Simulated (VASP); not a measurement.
# AcNiGe (P-6m2) in VASP: further runs

The runs below take AcNiGe through single point, relaxation of shape and atoms at fixed volume, with LDA.

All numbers are computed with VASP 6.6.1; they aren't measurements. Logs are shortened: lines on timing, memory, paths and dates and some standing lists are left out, and cuts for length are marked.

**1. The cell of the first run**

Symmetry: P-6m2, No. 187, hexagonal system. The conventional cell has a = 4.347 Å, b = 4.347 Å, c = 4.682 Å, α = 90.00°, β = 90.00°, γ = 120.00°. Within 4.5 Å of Ac (site symmetry -6m2) lie 6 Ni at 3.43 Å and 6 Ge at 3.43 Å and 6 Ac at 4.35 Å. Ni (site symmetry -6m2) has 3 Ge at 2.51 Å within 3.3 Å. Ge (site symmetry -6m2) has 3 Ni at 2.51 Å within 3.3 Å.

**2. Single point, LDA, collinear spin, ferromagnetic start**

Contents of INCAR:

```
PREC = Accurate ; ENCUT = 520
EDIFF = 1E-6 ; ISMEAR = 0
SIGMA = 0.05 ; LREAL = False
LASPH = True ; NELM = 150
ALGO = Normal ; ISIF = 2
LWAVE = False ; LCHARG = True
ISPIN = 2 ; MAGMOM = 0 0.8 0
LORBIT = 11 ; LMAXMIX = 6
GGA = CA ; LELF = True
LVHAR = True ; NBANDS = 28
```

Contents of KPOINTS:

```
regular mesh
0
Gamma
  6 6 4
```

Contents of POSCAR:

```
AcNiGe
1.0
    4.3474501519      0.0000000000      0.0000000000
   -2.1737250759      3.7650022733      0.0000000000
    0.0000000000      0.0000000000      4.6820168780
Ac Ni Ge
1 1 1
Direct
    0.0000000000      0.0000000000      0.0000000000
    0.6666666667      0.3333333333      0.5000000000
    0.3333333333      0.6666666667      0.5000000000
```

Potentials or basis: VASP PAW LDA potentials, release 64 (Ac, Ni, Ge_d).

The run is started by

```bash
$ cat potpaw_LDA.64/Ac/POTCAR potpaw_LDA.64/Ni/POTCAR potpaw_LDA.64/Ge_d/POTCAR > POTCAR
$ mpirun -np 1 vasp_std > vasp.out
```

OUTCAR:

```text
PREC = Accurate
   ENCUT = 520
   EDIFF = 1E-6
   ISMEAR = 0
   LREAL = False
   LASPH = True
   NELM = 150
   ISIF = 2
   ISPIN = 2
   LORBIT = 11
   GGA = CA

 ion  position               nearest neighbor table
   1  0.000  0.000  0.000-
   2  0.667  0.333  0.500-   3 2.51   3 2.51   3 2.51
   3  0.333  0.667  0.500-   2 2.51   2 2.51   2 2.51

  LATTYP: Found a hexagonal cell.
 ALAT       =     4.3474501519
 C/A-ratio  =     1.0769570011

  Lattice vectors:

 A1 = (   4.3474501519,   0.0000000000,   0.0000000000)
 A2 = (  -2.1737250759,   3.7650022733,   0.0000000000)
 A3 = (   0.0000000000,   0.0000000000,   4.6820168780)

Analysis of symmetry for initial positions (statically):
=====================================================================
 Subroutine PRICEL returns:
 Original cell was already a primitive cell.

 Routine SETGRP: Setting up the symmetry group for a
 hexagonal supercell.

 Subroutine GETGRP returns: Found 12 space group operations
 (whereof 12 operations were pure point group operations)
 out of a pool of 24 trial point group operations.

The static configuration has the point symmetry D_3h.

Analysis of symmetry for dynamics (positions and initial velocities):
=====================================================================
 Subroutine PRICEL returns:
 Original cell was already a primitive cell.

 Routine SETGRP: Setting up the symmetry group for a
 hexagonal supercell.

 Subroutine GETGRP returns: Found 12 space group operations
 (whereof 12 operations were pure point group operations)
 out of a pool of 24 trial point group operations.

The dynamic configuration has the point symmetry D_3h.

Analysis of structural, dynamic, and magnetic symmetry:
=====================================================================
 Subroutine PRICEL returns:
 Original cell was already a primitive cell.

 Routine SETGRP: Setting up the symmetry group for a
 hexagonal supercell.

 Subroutine GETGRP returns: Found 12 space group operations
 (whereof 12 operations were pure point group operations)
 out of a pool of 24 trial point group operations.

The overall configuration has the point symmetry D_3h.

 Subroutine INISYM returns: Found 12 space group operations
 (whereof 12 operations are pure point group operations),
 and found     1 'primitive' translations

----------------------------------------------------------------------------------------

                                     Primitive cell

  volume of cell :      76.6360

  direct lattice vectors                    reciprocal lattice vectors
     4.347450152  0.000000000  0.000000000     0.230019889  0.132802045  0.000000000
    -2.173725076  3.765002273  0.000000000     0.000000000  0.265604089  0.000000000
     0.000000000  0.000000000  4.682016878     0.000000000  0.000000000  0.213583169

  length of vectors
     4.347450152  4.347450152  4.682016878     0.265604089  0.265604089  0.213583169

  position of ions in fractional coordinates (direct lattice)
     0.000000000  0.000000000  0.000000000
     0.666666667  0.333333333  0.500000000
     0.333333333  0.666666667  0.500000000

  ion indices of the primitive-cell ions
   primitive index   ion index
                 1           1
                 2           2
                 3           3

----------------------------------------------------------------------------------------

 KPOINTS: regular mesh

Automatic generation of k-mesh.
 Grid dimensions read from file:
 generate k-points for:    6    6    4

 Generating k-lattice:

  Cartesian coordinates                     Fractional coordinates (reciprocal lattice)
     0.038336648  0.022133674  0.000000000     0.166666667  0.000000000  0.000000000
     0.000000000  0.044267348  0.000000000     0.000000000  0.166666667  0.000000000
     0.000000000  0.000000000  0.053395792     0.000000000  0.000000000  0.250000000

  Length of vectors
     0.044267348  0.044267348  0.053395792

  Shift w.r.t. Gamma in fractional coordinates (k-lattice)
     0.000000000  0.000000000  0.000000000

 Subroutine IBZKPT returns following result:
 ===========================================

 Found     21 irreducible k-points:

 Following reciprocal coordinates:
            Coordinates               Weight
  0.000000  0.000000  0.000000      1.000000
  0.166667  0.000000  0.000000      6.000000
  0.333333  0.000000  0.000000      6.000000
  0.500000  0.000000  0.000000      3.000000
  0.166667  0.166667  0.000000      6.000000
  0.333333  0.166667  0.000000     12.000000
[... 13 lines left out ...]
  0.333333  0.166667  0.500000     12.000000
  0.333333  0.333333  0.500000      2.000000
   k-points           NKPTS =     21   k-points in BZ     NKDIM =     21   number of bands    NBANDS=     28
   number of dos      NEDOS =    301   number of ions     NIONS =      3
   total plane-waves  NPLWV =  36864
   dimension x,y,z NGX =    32 NGY =   32 NGZ =   36
   dimension x,y,z NGXF=    64 NGYF=   64 NGZF=   72
   ions per type =               1   1   1
   NGX,Y,Z   is equivalent  to a cutoff of  12.24, 12.24, 12.78 a.u.
   NGXF,Y,Z  is equivalent  to a cutoff of  24.47, 24.47, 25.57 a.u.
 SYSTEM =  unknown system
   PREC   = accura    normal or accurate (medium, high low for compatibility)
   ISTART =      0    job   : 0-new  1-cont  2-samecut
   ICHARG =      2    charge: 1-file 2-atom 10-const
   ISPIN  =      2    spin polarized calculation?
   LNONCOLLINEAR =      F non collinear calculations
   LSORBIT =      F    spin-orbit coupling
   LASPH  =      T    aspherical Exc in radial PAW
   ENCUT  =  520.0 eV  38.22 Ry    6.18 a.u.   8.08  8.08  8.71*2*pi/ulx,y,z
   NELM   =    150;   NELMIN=  2; NELMDL= -5     # of ELM steps
   EDIFF  = 0.1E-05   stopping-criterion for ELM
   LREAL  =      F    real-space projection
   EDIFFG = 0.1E-04   stopping-criterion for IOM
   NSW    =      0    number of steps for IOM
   IBRION =     -1    ionic relax: 0-MD 1-quasi-New 2-CG
   NFREE  =      0    steps in history (QN), initial steepest desc. (CG)
   ISIF   =      2    stress and relaxation
   ISYM   =      2    0-nonsym 1-usesym 2-fastsym
   POTIM  = 0.5000    time-step for ionic-motion
   TEBEG  =    0.0;   TEEND  =   0.0 temperature during run
   PSTRESS=    0.0 pullay stress
   NELECT =      35.0000    total number of electrons
   NUPDOWN=      -1.0000    fix difference up-down
   EMIN   =  10.00;   EMAX   =-10.00  energy-range for DOS
   EFERMI =   0.00;   METHOD = LEGACY
   ISMEAR =     0;   SIGMA  =   0.05  broadening in eV -4-tet -1-fermi 0-gaus
   EFERMI_NEDOS =   21; number of points for ismear=-14 and -15
   IALGO  =     38    algorithm
   IMIX   =      4    mixing-type and parameters
     AMIX     =   0.40;   BMIX     =  1.00
     AMIX_MAG =   1.60;   BMIX_MAG =  1.00
  volume/ion in A,a.u.               =      25.55       172.39
  Fermi-wavevector in a.u.,A,eV,Ry     =   1.260724  2.382422 21.625428  1.589424
  Thomas-Fermi vector in A             =   2.394219
   LORBIT       =     11    0 simple, 1 ext, 2 COOP (PROOUT), +10 PAW based schemes
   GGA     = CA    functional components
   LHFCALC =     F    Hartree Fock is set to
   AEXX    =    0.0000 exact exchange contribution
   IVDW    =     0    specifies the selected vdW correction
   LEPSILON=     F    determine dielectric tensor
   LRPA    =     F    only Hartree local field effects (RPA)
 spin polarized calculation
 Gauss-broadening in eV      SIGMA  =   0.05
  energy-cutoff  :      520.00
  volume of cell :       76.64
 maximum number of plane-waves:      2078
   NGX = 17   NGY = 17   NGZ = 17

 number of electron      35.0000022 magnetization       0.0039299

 Free energy of the ion-electron system (eV)
  ---------------------------------------------------
  ext. energy  EPLUGINS =         0.00000000
  ---------------------------------------------------
  free energy    TOTEN  =       -17.92038762 eV

  energy without entropy =      -17.91424789  energy(sigma->0) =      -17.91731776

 E-fermi :   5.7427     XC(G=0): -10.5484

 val. band max:        5.7386461346   @ k =   0.3333   0.3333   0.2500
 cond. band min:       5.7543075780   @ k =   0.1667   0.1667   0.5000
 fundamental gap:      0.0156614433
 Fermi energy:         5.7427165937

 spin component 1

 k-point     1 :       0.0000    0.0000    0.0000
  band No.  band energies     occupation
      1     -29.2954      1.00000
      2     -17.9984      1.00000
      3     -17.9917      1.00000
      4     -17.9917      1.00000
      5     -17.9866      1.00000
      6     -17.9866      1.00000
[... 20 lines left out ...]
     27      10.8583      0.00000
     28      11.0196      0.00000
[... 590 lines left out ...]
 k-point    21 :       0.3333    0.3333    0.5000
  band No.  band energies     occupation
      1     -29.2682      1.00000
      2     -17.9955      1.00000
      3     -17.9933      1.00000
      4     -17.9920      1.00000
      5     -17.9869      1.00000
      6     -17.9860      1.00000
[... 20 lines left out ...]
     27      11.2634      0.00000
     28      11.4050      0.00000
 Fermi energy:         5.7427165937

 spin component 2

 k-point     1 :       0.0000    0.0000    0.0000
  band No.  band energies     occupation
      1     -29.2953      1.00000
      2     -17.9983      1.00000
      3     -17.9916      1.00000
      4     -17.9916      1.00000
      5     -17.9865      1.00000
      6     -17.9865      1.00000
[... 20 lines left out ...]
     27      10.8589      0.00000
     28      11.0199      0.00000
[... 590 lines left out ...]
 k-point    21 :       0.3333    0.3333    0.5000
  band No.  band energies     occupation
      1     -29.2681      1.00000
      2     -17.9953      1.00000
      3     -17.9932      1.00000
      4     -17.9918      1.00000
      5     -17.9868      1.00000
      6     -17.9860      1.00000
[... 20 lines left out ...]
     27      11.2636      0.00000
     28      11.4051      0.00000

------------------------ aborting loop because EDIFF is reached ----------------------------------------

  FORCE on cell =-STRESS in cart. coord.  units (eV):
  Direction    XX          YY          ZZ          XY          YZ          ZX
  --------------------------------------------------------------------------------------
  -------------------------------------------------------------------------------------
  Total       -5.4702456     -5.4702456     -5.0660060     -0.0000000     -0.0000000      0.0000000
  in kB     -114.3627477   -114.3627477   -105.9115825     -0.0000000     -0.0000000      0.0000000
  external PRESSURE =    -111.5456926 kB  Pullay stress =       0.0000000 kB

 VOLUME and BASIS-vectors are now :
 -----------------------------------------------------------------------------
  energy-cutoff  :      520.00
  volume of cell :       76.64
      direct lattice vectors                 reciprocal lattice vectors
     4.347450152  0.000000000  0.000000000     0.230019889  0.132802045  0.000000000
    -2.173725076  3.765002273  0.000000000     0.000000000  0.265604089  0.000000000
     0.000000000  0.000000000  4.682016878     0.000000000  0.000000000  0.213583169

 POSITION                                       TOTAL-FORCE (eV/Angst)
 -----------------------------------------------------------------------------------
      0.00000      0.00000      0.00000        -0.000000      0.000000      0.000000
      2.17373      1.25500      2.34101         0.000000      0.000000      0.000000
     -0.00000      2.51000      2.34101        -0.000000     -0.000000      0.000000
 -----------------------------------------------------------------------------------
    total drift:                                0.000002     -0.000001     -0.000000

  FREE ENERGIE OF THE ION-ELECTRON SYSTEM (eV)
  ---------------------------------------------------
  free  energy   TOTEN  =       -17.9203876240 eV

  energy  without entropy=      -17.9142478879  energy(sigma->0) =      -17.91731776

 total charge

# of ion       s       p       d       f       tot
--------------------------------------------------
    1        2.070   5.547   0.512   0.073   8.201
    2        0.466   0.308   8.390   0.000   9.164
    3        1.141   1.196  10.001   0.000  12.338
--------------------------------------------------
tot          3.678   7.051  18.903   0.073  29.704

 magnetization (x)

# of ion       s       p       d       f       tot
--------------------------------------------------
    1       -0.000  -0.000   0.000   0.000   0.000
    2        0.000   0.000   0.002   0.000   0.002
    3        0.000   0.000   0.000   0.000   0.000
--------------------------------------------------
tot         -0.000   0.000   0.002   0.000   0.002
```

Wall time 62 s (1 thread of Intel Xeon Platinum 8488C (Sapphire Rapids), shared host); peak memory 0.23 GiB.

What came out:

| Property | Result |
| --- | --- |
| Free energy | -17.9204 eV |
| Pressure | -11.2 GPa |
| Net moment | 0.00 μB per cell |
| Valence electrons inside the program's atomic spheres | Ac 8.20; Ni 9.16; Ge 12.34 |

Levels at points of the mesh, in eV from the Fermi level:
Spin up:
```
           k point  band 13  band 14  band 15  band 16  band 17  band 18  band 19  band 20  band 21  band 22
(0.00, 0.00, 0.00)    -2.07    -1.21    -1.21    -0.08     0.49     0.59     0.59     1.48     4.01     4.01
(0.50, 0.00, 0.00)    -1.66    -1.58    -1.32    -1.28    -0.12     0.08     0.62     2.71     3.60     3.68
(0.00, 0.00, 0.50)    -2.31    -1.31    -1.31    -1.06     1.69     1.69     2.27     2.27     2.52     2.55
(0.50, 0.00, 0.50)    -1.69    -1.28    -1.15    -1.07    -0.88    -0.48     0.64     3.19     4.48     4.56
```
Spin down:
```csv
k point,band 14,band 15,band 16,band 17,band 18,band 19,band 20,band 21
"(0.00, 0.00, 0.00)",-1.21,-1.21,-0.08,0.49,0.59,0.59,1.48,4.02
"(0.50, 0.00, 0.00)",-1.58,-1.32,-1.28,-0.12,0.08,0.62,2.71,3.61
"(0.00, 0.00, 0.50)",-1.31,-1.31,-1.06,1.69,1.69,2.27,2.27,2.52
"(0.50, 0.00, 0.50)",-1.28,-1.15,-1.07,-0.88,-0.48,0.64,3.19,4.48
```

Caveat: the cell stands under tension; the moments typed at the start vanished in this run; spin-orbit coupling is left out, which moves the levels of the heavy elements.

(Continued in part 2 of 3.)
